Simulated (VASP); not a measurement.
## Si (a cell with a defect): single point with PBEsol

The system is Si (a cell with a defect).

```
Si
1.0
     0.00000    5.43000    5.43000
     5.43000    0.00000    5.43000
     5.43000    5.43000    0.00000
Si
17
Cartesian
  0.2780 -0.2913 0.2784
  1.4107 1.4220 1.4105
  2.6451 2.7706 -0.0369
  3.9970 4.0023 1.4100
  2.8262 0.1858 2.8260
  4.3236 1.0899 4.3238
  5.2325 2.5825 2.8226
  6.7028 4.1366 4.0830
  -0.0364 2.7709 2.6450
  1.4098 4.0028 3.9975
  2.6432 5.4471 2.6434
  3.9180 6.9238 3.9175
  2.8225 2.5828 5.2327
  4.0827 4.1365 6.7029
  5.2699 5.5729 5.2701
  6.7051 6.7599 6.7051
  7.2274 9.0543 7.2281
```

```
Program                : VASP 6.6.1
Task                   : single point
Functional             : PBEsol
Potentials or basis    : VASP PAW PBE potentials, release 64 (Si)
Cutoff                 : 400 eV
k mesh                 : 2 × 2 × 2
Occupations            : gaussian, width 0.02 eV
Spin                   : no spin polarisation
Dipole correction      : no
Further INCAR settings : ALGO = Normal; EDIFF = 1e-06; NBANDS = 48
```

- Pressure: 2.3 GPa
- Largest force: 0.086 eV/Å
- Band gap on the k mesh: zero (bands 34 and 35 overlap by 0.06 eV)

Forces in eV/Å, atoms in the order of the input:
```
Si   0.016 -0.022  0.017
Si   0.004  0.013  0.004
Si   0.001 -0.002 -0.018
Si  -0.016 -0.003  0.003
Si  -0.008  0.002 -0.008
Si   0.020 -0.016  0.020
Si  -0.008  0.015  0.000
Si   0.014 -0.009 -0.017
Si  -0.019 -0.003  0.001
Si   0.004 -0.004 -0.017
Si   0.004  0.018  0.003
Si   0.026 -0.024  0.027
Si  -0.001  0.016 -0.007
Si  -0.018 -0.009  0.015
Si   0.024 -0.025  0.024
Si   0.013  0.027  0.013
Si  -0.056  0.026 -0.059
```

Stress tensor (GPa, compression positive):
```
 2.35  0.57 -0.59
 0.57  2.30  0.57
-0.59  0.57  2.36
```

Levels at points of the mesh, in eV from the Fermi level:
| k point | band 31 | band 32 | band 33 | band 34 | band 35 | band 36 | band 37 | band 38 |
| --- | --- | --- | --- | --- | --- | --- | --- | --- |
| (0.00, 0.00, 0.00) | -1.08 | -0.63 | -0.62 | -0.41 | -0.05 | -0.04 | 0.27 | 0.28 |
| (0.50, 0.00, 0.00) | -1.30 | -1.25 | -0.78 | -0.17 | 0.24 | 0.69 | 0.94 | 1.06 |
| (0.00, 0.50, 0.00) | -1.28 | -1.20 | -1.20 | -0.23 | 0.36 | 0.38 | 1.22 | 1.22 |
| (0.00, 0.00, 0.50) | -1.30 | -1.26 | -0.78 | -0.17 | 0.24 | 0.69 | 0.94 | 1.06 |
| (0.50, 0.50, 0.50) | -1.31 | -1.26 | -0.78 | -0.15 | 0.24 | 0.69 | 0.93 | 1.06 |
| (0.50, 0.50, 0.00) | -1.79 | -1.61 | -0.69 | 0.01 | 0.41 | 1.33 | 1.51 | 1.62 |
| (0.00, 0.50, 0.50) | -1.79 | -1.61 | -0.69 | 0.01 | 0.41 | 1.34 | 1.51 | 1.62 |
| (0.50, 0.00, 0.50) | -1.79 | -1.61 | -0.69 | 0.01 | 0.41 | 1.34 | 1.51 | 1.62 |

Wall time 2.3 min on 1 thread of Intel(R) Xeon(R) Processor (Emerald Rapids), with other jobs on the host, peak memory 0.34 GiB.

Caveat: the k points lie up to 0.50 Å⁻¹ apart; the PAW data sets were made with another functional, which shifts forces and pressure a little.
